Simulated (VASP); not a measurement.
Write the native input for VASP 6.6.1 that does the following.

| Quantity | Value |
| --- | --- |
| Task | relaxation of cell and atoms |
| Functional | PBE |
| Potentials or basis | VASP PAW PBE potentials, release 64 (Zr_sv, B) |
| Cutoff | 500 eV |
| k mesh | 10 × 10 × 8 |
| Occupations | methfessel-paxton, width 0.05 eV |
| Spin | no spin polarisation |
| Target pressure | 40 GPa |
| Dipole correction | no |
| Further INCAR settings | ALGO = Normal; EDIFF = 1e-07; IBRION = 2; EDIFFG = -0.01; NSW = 80; ISIF = 3 |

The structure of ZrB2 lies in POSCAR:

```
ZrB2
1.0
    3.1700000000      0.0000000000      0.0000000000
   -1.5850000000      2.7453005300      0.0000000000
    0.0000000000      0.0000000000      3.5330000000
Zr B
1 2
Direct
    0.0000000000      0.0000000000      0.0000000000
    0.3333333300      0.6666666700      0.5000000000
    0.6666666700      0.3333333300      0.5000000000
```

One way to write it, as run:

INCAR

```
PREC = Accurate
ENCUT = 500
EDIFF = 1E-7
ISMEAR = 1
SIGMA = 0.05
LREAL = F
LASPH = T
NELM = 120
ALGO = Normal
ISIF = 3
LWAVE = F
LCHARG = F
GGA = PE
IBRION = 2
NSW = 80
EDIFFG = -0.01
PSTRESS = 400.0
GGA_COMPAT = F
NELMIN = 4
```

KPOINTS

```
Automatic mesh
0
Gamma
  10 10 8
```

Potentials or basis: VASP PAW PBE potentials, release 64 (Zr_sv, B).

Launch:

```bash
$ cat potpaw_PBE.64/Zr_sv/POTCAR potpaw_PBE.64/B/POTCAR > POTCAR
$ mpirun -np 1 vasp_std > vasp.out
```

Results of the run:

```json
{
 "Relaxed volume": "9.03 Å³/atom",
 "Relaxed cell": "a = 3.042 Å, b = 3.042 Å, c = 3.382 Å, α = 90.00°, β = 90.00°, γ = 120.00°",
 "Space group after relaxing (to 0.1 Å)": "P6/mmm (No. 191)",
 "Energy change on relaxing (the run minimises the enthalpy)": "+141.3 meV/atom",
 "Ionic steps": "6",
 "Pressure after relaxing": "40.1 GPa",
 "Band gap on the k mesh": "zero (bands 9 and 10 overlap by 0.93 eV)"
}
```

Caveat: the cell is relaxed towards a set pressure, so the run minimises the enthalpy, not the energy.

Run time: 2.6 min on 1 thread of Intel Xeon 8481C (shared host), peak memory 0.17 GiB.
